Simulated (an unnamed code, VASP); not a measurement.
Two plane-wave programs on BP

```
B P
1.0
     3.09700    0.00000    0.00000
    -1.54850    2.68208    0.00000
     0.00000    0.00000   28.00000
B P
1 1
Direct
  0.33333 0.66667 0.50000
  0.66667 0.33333 0.50000
```

Alike in both runs: task single point; functional PBE; k mesh 12 × 12 × 1; occupations gaussian, width 0.02 eV; no spin polarisation.

|  | VASP | unnamed code |
| --- | --- | --- |
| version | VASP 6.6.1 | unnamed code |
| potentials or method | VASP PAW PBE potentials, release 64 (B, P) | scalar-relativistic, plane waves, PAW |
| plane-wave cutoff (eV) | 420 | 420 |
| valence electrons in the cell | 8 | 8 |

```csv
,VASP,unnamed code,unnamed code less VASP
gap on the k mesh at the Fermi level (eV),0.78,0.76,-0.013
least direct gap on the mesh (eV),0.78,0.76,-0.013
```

Time and hardware:

- unnamed code: 3.3 s of wall time on 1 thread of an AMD EPYC 7R43 (Zen 3), started by `dft run input.yaml --threads 1 --pin off --max-ram 3072MiB --backend cpu --events-out ev --progress --plain --runs-dir out`.

Each run was timed once on a shared host, so it is rough. A time includes anything else that the run computed. The unnamed code was a development build.
